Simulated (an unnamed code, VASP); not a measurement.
# GeB4P: VASP beside the unnamed code

```
Ge B P
1.0
     3.01984    0.00000    0.00000
    -1.50992    2.61526    0.00000
     0.00000    0.00000    7.66105
Ge B P
1 4 1
Direct
  0.00000 0.00000 0.00000
  0.33333 0.66667 0.72598
  0.33333 0.66667 0.27402
  0.66667 0.33333 0.72598
  0.66667 0.33333 0.27402
  0.00000 0.00000 0.50000
```

Change from the starting cell: species swapped into the HfTaB4 type (P6/mmm, No. 191).

Alike in both runs: functional PBE; k mesh 12 × 12 × 6; occupations gaussian, width 0.1 eV; no spin polarisation.

The unnamed code relaxed the structure, and its values are those at the end. VASP's run is a single point on that final structure, the one shown.

```csv
,VASP,unnamed code
version,VASP 6.6.1,unnamed code
potentials or method,"VASP PAW PBE potentials, release 64 (Ge_d, B, P)","scalar-relativistic, plane waves, PAW"
plane-wave cutoff (eV),520,420
valence electrons in the cell,31,31
```

|  | VASP | unnamed code | unnamed code less VASP |
| --- | --- | --- | --- |
| gap on the k mesh at the Fermi level (eV) | none | none | - |
| pressure (GPa) | 0.0 | 0.0 | +0.02 |

A gap of «none» marks a metal or a gap that the smearing closes.

Cost of the runs:

|  | VASP | unnamed code |
| --- | --- | --- |
| wall time | not given | 68 s |
| run on | 1 core | 1 thread |
| processor | virtual AMD Turin | Arm Neoverse V1 |
| launch command | `mpirun -np 1 vasp_std > vasp.out` | `dft run input.yaml --threads 1 --pin off --max-ram 2560MiB --backend cpu --events-out ev --progress --plain --runs-dir out` |

Each run was timed once on a host shared with other jobs, which can slow it. The unnamed code's time covers its whole relaxation, of 10 steps. The unnamed code was a development build.
